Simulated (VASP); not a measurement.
ZnHgO2, 4 atoms in the cell. The structure is trigonal, space group R3m (No. 160). The conventional cell has a = 3.330 Å, b = 3.330 Å, c = 17.789 Å, α = 90.00°, β = 90.00°, γ = 120.00°. Within 2.5 Å of Zn (site symmetry 3m) lie 4 O at 1.90 to 2.02 Å. Within 2.9 Å of Hg (site symmetry 3m) lie 4 O at 2.20 to 2.26 Å. O (site symmetry 3m) has 3 Zn at 2.02 Å and 1 Hg at 2.20 Å within 2.7 Å. O (site symmetry 3m) has 1 Zn at 1.90 Å and 3 Hg at 2.26 Å within 2.5 Å. 

| Property | Result |
| --- | --- |
| Program | VASP 6.6.1 |
| Task | single point |
| Functional | PBE |
| Potentials or basis | VASP PAW PBE potentials, release 64 (Zn, Hg, O) |
| Cutoff | 600 eV |
| k mesh | 10 × 10 × 10 |
| Occupations | fermi-dirac, width 0.02 eV |
| Spin | no spin polarisation |
| Dipole correction | no |
| Further INCAR settings | ALGO = Normal; EDIFF = 1e-06; NBANDS = 26 |

Potentials or basis: VASP PAW PBE potentials, release 64 (Zn, Hg, O).

Launch:

```sh
$ cat potpaw_PBE.64/Zn/POTCAR potpaw_PBE.64/Hg/POTCAR potpaw_PBE.64/O/POTCAR > POTCAR
$ mpirun -np 1 vasp_std > vasp.out
```

Hardware: 1 thread of Oxide Virtual Turin-like Processor (shared host).

Q: Estimate the wall time of this run.

A: Wall time 12 min on 1 thread of Oxide Virtual Turin-like Processor (shared host), peak memory 0.46 GiB. Counts: scf iterations 15, k points 116.
